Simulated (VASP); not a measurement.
Runs of VASP 6.6.1 on CuI. The structure is that of space group P6_3/mmc (No. 194), or close to it. The cells are those of the table. 

```csv
task,spin,cell,k mesh,smearing,gap on the mesh (eV),pressure (GPa),relaxed volume (Å³/atom)
relaxation of cell and atoms,off,"relaxed from a = 3.814, b = 3.814, c = 10.145 Å, angles 90.0, 90.0, 120.0°, 4 atoms",6 × 6 × 2,gaussian 0.1 eV,1.24,0.0,42.08
single point,off,"a = 4.382, b = 4.382, c = 8.201 Å, angles 90.0, 90.0, 120.0°, 4 atoms",6 × 6 × 2,gaussian 0.1 eV,1.18,0.2,-
relaxation of cell and atoms,off,"relaxed from a = 4.382, b = 4.382, c = 8.201 Å, angles 90.0, 90.0, 120.0°, 4 atoms",6 × 6 × 4,gaussian 0.02 eV,1.16,0.0,(b)
single point,collinear,"a = 3.814, b = 3.814, c = 10.145 Å, angles 90.0, 90.0, 120.0°, 4 atoms",6 × 6 × 2,gaussian 0.1 eV,(a),23.9,-
single point,off,"a = 4.389, b = 4.389, c = 8.203 Å, angles 90.0, 90.0, 120.0°, 4 atoms",6 × 6 × 4,gaussian 0.02 eV,1.17,0.0,-
```

Alike in all rows: level PBE; potentials or basis VASP PAW PBE potentials, release 64 (Cu, I); cutoff (eV) 600.

Task: Fill in the values left out.

Result: (a) 2.00; (b) 34.24.

Caveats: spin-orbit coupling is left out, which moves the levels of the heavy elements; the volume moved by over 15 % at a fixed basis, so the end points are rough (at least some runs); the stress differs along the axes, from -0 to 36 GPa (at least some runs).

A k mesh can miss the band edges, and the runs leave out spin-orbit coupling on I.

Wall time of the runs with 4 atoms in the input: PBE single point (3 runs), 1.8 to 4.2 min each; PBE cell relaxation (2 runs), 5.1 to 8.2 min each. They ran on one MPI rank of virtual AMD Turin. Launch command: `mpirun -np 1 vasp_std > vasp.out`. The times give a sense of scale, and aren't a controlled comparison. The hosts were shared with other jobs, which can slow a run.
